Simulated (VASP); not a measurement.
# Pd in VASP: relaxation of the atoms with PBE+D3(BJ)

Aim: the relaxation of the atoms of Pd with PBE+D3(BJ).

Everything below comes from runs of VASP 6.6.1. Logs are shortened: lines on timing, memory, paths and dates and some standing lists are left out, and cuts for length are marked.

## 1. The cell of the first run

The cell holds a slab with vacuum, 16 atoms: a = 5.501 Å, b = 5.501 Å, c = 22.834 Å, α = 90.00°, β = 90.00°, γ = 90.00°.

## 2. Relaxation of the atoms, PBE+D3(BJ)

Contents of INCAR:

```
ALGO = Normal
DIPOL = 0.5 0.5 0.500
EDIFF = 1E-7
EDIFFG = -0.03
ENCUT = 520
GGA = PE
IBRION = 2
IDIPOL = 3
ISIF = 2
ISMEAR = 0
IVDW = 12
LASPH = T
LCHARG = F
LDIPOL = T
LREAL = Auto
LUSENCCL = F
LWAVE = F
NELM = 80
NSW = 90
PREC = Accurate
SIGMA = 0.1
```

Contents of KPOINTS:

```
k-points
0
Gamma
  5 5 1
```

Contents of POSCAR:

```
Pd
1.0
    5.5005447805      0.0000000000      0.0000000000
    0.0000000000      5.5005447805      0.0000000000
    0.0000000000      0.0000000000     22.8342087718
Pd
16
Selective dynamics
Direct
    0.2500000000      0.2500000000      0.3722485016  F F F
    0.2500000000      0.7500000000      0.3722485016  F F F
    0.7500000000      0.2500000000      0.3722485016  F F F
    0.7500000000      0.7500000000      0.3722485016  F F F
    0.5000000000      0.5000000000      0.4574161672  F F F
    0.5000000000      0.0000000000      0.4574161672  F F F
    0.0000000000      0.5000000000      0.4574161672  F F F
    0.0000000000      0.0000000000      0.4574161672  F F F
    0.7500000000      0.7500000000      0.5425838328  T T T
    0.7500000000      0.2500000000      0.5425838328  T T T
    0.2500000000      0.7500000000      0.5425838328  T T T
    0.2500000000      0.2500000000      0.5425838328  T T T
    0.0000000000      0.0000000000      0.6277514984  T T T
    0.0000000000      0.5000000000      0.6277514984  T T T
    0.5000000000      0.0000000000      0.6277514984  T T T
    0.5000000000      0.5000000000      0.6277514984  T T T
```

Potentials or basis: VASP PAW PBE potentials, release 64 (Pd).

Run with:

```bash
cat potpaw_PBE.64/Pd/POTCAR > POTCAR
mpirun -np 1 vasp_std > vasp.out
```

OUTCAR:

```text
EDIFF = 1E-7
   EDIFFG = -0.03
   ENCUT = 520
   GGA = PE
   IBRION = 2
   ISIF = 2
   ISMEAR = 0
   IVDW = 12
   LASPH = T
   LREAL = Auto
   NELM = 80
   NSW = 90
   PREC = Accurate
 IVDW          = 12

 ion  position               nearest neighbor table
   1  0.250  0.250  0.372-   5 2.75   6 2.75   7 2.75   8 2.75   2 2.75   3 2.75   2 2.75   3 2.75

   2  0.250  0.750  0.372-   5 2.75   6 2.75   7 2.75   8 2.75   1 2.75   4 2.75   1 2.75   4 2.75

   3  0.750  0.250  0.372-   5 2.75   6 2.75   7 2.75   8 2.75   1 2.75   4 2.75   4 2.75   1 2.75
[... 33 lines left out ...]
 A1 = (   5.5005447805,   0.0000000000,   0.0000000000)
 A2 = (   0.0000000000,   5.5005447805,   0.0000000000)
 A3 = (   0.0000000000,   0.0000000000,  22.8342087718)

Analysis of symmetry for initial positions (statically):
=====================================================================
 Subroutine PRICEL returns following result:

  LATTYP: Found a simple tetragonal cell.
 ALAT       =     2.7502723903
 C/A-ratio  =     8.3025262708
[... 12 lines left out ...]
 Subroutine GETGRP returns: Found 16 space group operations
 (whereof  8 operations were pure point group operations)
 out of a pool of 16 trial point group operations.

The static configuration has the point symmetry C_4v.
 The point group associated with its full space group is D_4h.

Analysis of symmetry for dynamics (positions and initial velocities):
=====================================================================
 Subroutine PRICEL returns following result:

  LATTYP: Found a simple tetragonal cell.
 ALAT       =     2.7502723903
 C/A-ratio  =     8.3025262708
[... 12 lines left out ...]
 Subroutine GETGRP returns: Found 16 space group operations
 (whereof  8 operations were pure point group operations)
 out of a pool of 16 trial point group operations.

The dynamic configuration has the point symmetry C_4v.
 The point group associated with its full space group is D_4h.

Analysis of constrained symmetry for selective dynamics:
=====================================================================
 Subroutine PRICEL returns following result:

  LATTYP: Found a simple tetragonal cell.
 ALAT       =     2.7502723903
 C/A-ratio  =     8.3025262708
[... 12 lines left out ...]
 Subroutine GETGRP returns: Found  8 space group operations
 (whereof  8 operations were pure point group operations)
 out of a pool of 16 trial point group operations.

The constrained configuration has the point symmetry C_4v.

 Subroutine INISYM returns: Found  8 space group operations
 (whereof  8 operations are pure point group operations),
 and found     4 'primitive' translations

[... 100 lines left out ...]
  volume/ion in A,a.u.               =      43.18       291.39
  Fermi-wavevector in a.u.,A,eV,Ry     =   1.005346  1.899829 13.751698  1.010721
  Thomas-Fermi vector in A             =   2.138020
   LORBIT       =      0    0 simple, 1 ext, 2 COOP (PROOUT), +10 PAW based schemes
   GGA     = PE    functional components
   LHFCALC =     F    Hartree Fock is set to
   AEXX    =    0.0000 exact exchange contribution
   IVDW    =    12    specifies the selected vdW correction
   LEPSILON=     F    determine dielectric tensor
   LRPA    =     F    only Hartree local field effects (RPA)
 conjugate gradient relaxation of ions
 non-spin polarized calculation
 Gauss-broadening in eV      SIGMA  =   0.10
  energy-cutoff  :      520.00
  volume of cell :      690.87
 maximum number of plane-waves:     18649
 NGX is ok and might be reduce to    42

 dipolmoment           0.000000      0.000000     -0.000001 electrons x Angstroem

 number of electron     160.0000053 magnetization

 dipolmoment           0.000000      0.000000      0.000001 electrons x Angstroem

 Free energy of the ion-electron system (eV)
  ---------------------------------------------------
  ext. energy  EPLUGINS =         0.00000000
  ---------------------------------------------------
  free energy    TOTEN  =       -77.79395923 eV

  energy without entropy =      -77.58315739  energy(sigma->0) =      -77.68855831

 E-fermi :   0.0005     XC(G=0):  -5.3060

 val. band max:       -0.0022063840   @ k =   0.4000   0.4000   0.0000
 cond. band min:       0.0171403504   @ k =   0.4000   0.4000   0.0000
 fundamental gap:      0.0193467343
 Fermi energy:         0.0004725236

 k-point     1 :       0.0000    0.0000    0.0000
  band No.  band energies     occupation
      1      -6.5184      2.00000
      2      -5.2220      2.00000
      3      -4.9909      2.00000
      4      -4.9909      2.00000
      5      -4.9016      2.00000
      6      -4.9016      2.00000
[... 559 lines left out ...]
     91       2.5983      0.00000
     92       3.6931      0.00000
 [bands above 92 left out]

------------------------ aborting loop because EDIFF is reached ----------------------------------------

 vacuum level on the upper side and lower side of the slab       (xc-potential included)        -0.047        -0.047

 Edisp (eV)   -7.58538

 E8    (eV) :    -3.4920

  FORCE on cell =-STRESS in cart. coord.  units (eV):
  Direction    XX          YY          ZZ          XY          YZ          ZX
  --------------------------------------------------------------------------------------
  -------------------------------------------------------------------------------------
  Total      -8.63082    -8.63082     0.12486     0.00000     0.00000     0.00000
  in kB     -20.01545   -20.01545     0.28956     0.00000     0.00000     0.00000
  external pressure =      -13.25 kB  Pullay stress =        0.00 kB

 VOLUME and BASIS-vectors are now :
 -----------------------------------------------------------------------------
  energy-cutoff  :      520.00
  volume of cell :      690.87
      direct lattice vectors                 reciprocal lattice vectors
     5.500544781  0.000000000  0.000000000     0.181800174  0.000000000  0.000000000
     0.000000000  5.500544781  0.000000000     0.000000000  0.181800174  0.000000000
     0.000000000  0.000000000 22.834208772     0.000000000  0.000000000  0.043793941

 POSITION                                       TOTAL-FORCE (eV/Angst)
 -----------------------------------------------------------------------------------
      1.37514      1.37514      8.50000         0.000000      0.000000     -0.019217
      1.37514      4.12541      8.50000         0.000000     -0.000000     -0.019217
      4.12541      1.37514      8.50000         0.000000      0.000000     -0.019217
      4.12541      4.12541      8.50000        -0.000000      0.000000     -0.019217
      2.75027      2.75027     10.44474         0.000000      0.000000      0.023444
      2.75027      0.00000     10.44474        -0.000000      0.000000      0.023444
[... 8 lines left out ...]
      2.75027      0.00000     14.33421        -0.000000     -0.000000      0.017664
      2.75027      2.75027     14.33421         0.000000      0.000000      0.017664
 -----------------------------------------------------------------------------------
    total drift:                                0.000000      0.000000     -0.005364

  FREE ENERGIE OF THE ION-ELECTRON SYSTEM (eV)
  ---------------------------------------------------
  free  energy   TOTEN  =       -85.3793393476 eV

  energy  without entropy=      -85.1685375050  energy(sigma->0) =      -85.27393843

 reached required accuracy - stopping structural energy minimisation

 vacuum level on the upper side and lower side of the slab         5.053         5.053
```

CONTCAR:

```text
Pd
    1.000000000000000
     5.5005447805000003    0.0000000000000000    0.0000000000000000
     0.0000000000000000    5.5005447805000003    0.0000000000000000
     0.0000000000000000    0.0000000000000000   22.8342087718000002
  Pd
    16
Selective dynamics
Direct
[... 14 lines left out ...]
     0.5000000000000000    0.0000000000000000    0.6277514984000021   T   T   T
     0.5000000000000000    0.5000000000000000    0.6277514984000021   T   T   T

  0.00000000E+00  0.00000000E+00  0.00000000E+00
  0.00000000E+00  0.00000000E+00  0.00000000E+00
  0.00000000E+00  0.00000000E+00  0.00000000E+00
  0.00000000E+00  0.00000000E+00  0.00000000E+00
  0.00000000E+00  0.00000000E+00  0.00000000E+00
  0.00000000E+00  0.00000000E+00  0.00000000E+00
[... 8 lines left out ...]
  0.00000000E+00  0.00000000E+00  0.00000000E+00
  0.00000000E+00  0.00000000E+00  0.00000000E+00
```

It took 3 min on 1 × NVIDIA H100 80GB with 1 thread of AMD EPYC 7R13 (Zen 3), shared host; peak memory 1.7 GiB.

What came out:

```yaml
Free_energy: -85.3793 eV
Band_gap_on_the_k_mesh: zero (bands 80 and 81 overlap by 0.36 eV)
Dispersion_energy_per_atom: -0.474 eV
```

Final structure:
```xyz
16
Lattice="5.5005 0.0000 0.0000 0.0000 5.5005 0.0000 0.0000 0.0000 22.8342" Properties=species:S:1:pos:R:3 pbc="T T T"
Pd    1.3751    1.3751    8.5000
Pd    1.3751    4.1254    8.5000
Pd    4.1254    1.3751    8.5000
Pd    4.1254    4.1254    8.5000
Pd    2.7503    2.7503   10.4447
Pd    2.7503    0.0000   10.4447
Pd    0.0000    2.7503   10.4447
Pd    0.0000    0.0000   10.4447
Pd    4.1254    4.1254   12.3895
Pd    4.1254    1.3751   12.3895
Pd    1.3751    4.1254   12.3895
Pd    1.3751    1.3751   12.3895
Pd    0.0000    0.0000   14.3342
Pd    0.0000    2.7503   14.3342
Pd    2.7503    0.0000   14.3342
Pd    2.7503    2.7503   14.3342
```

Levels at points of the mesh, in eV from the Fermi level:
```tsv
k point	band 76	band 77	band 78	band 79	band 80	band 81	band 82	band 83	band 84	band 85
(0.00, 0.00, 0.00)	-0.12	0.00	0.12	0.12	0.30	0.30	0.64	0.64	1.13	1.81
```

Caveat: the relaxation stopped at its first step, so nothing moved.
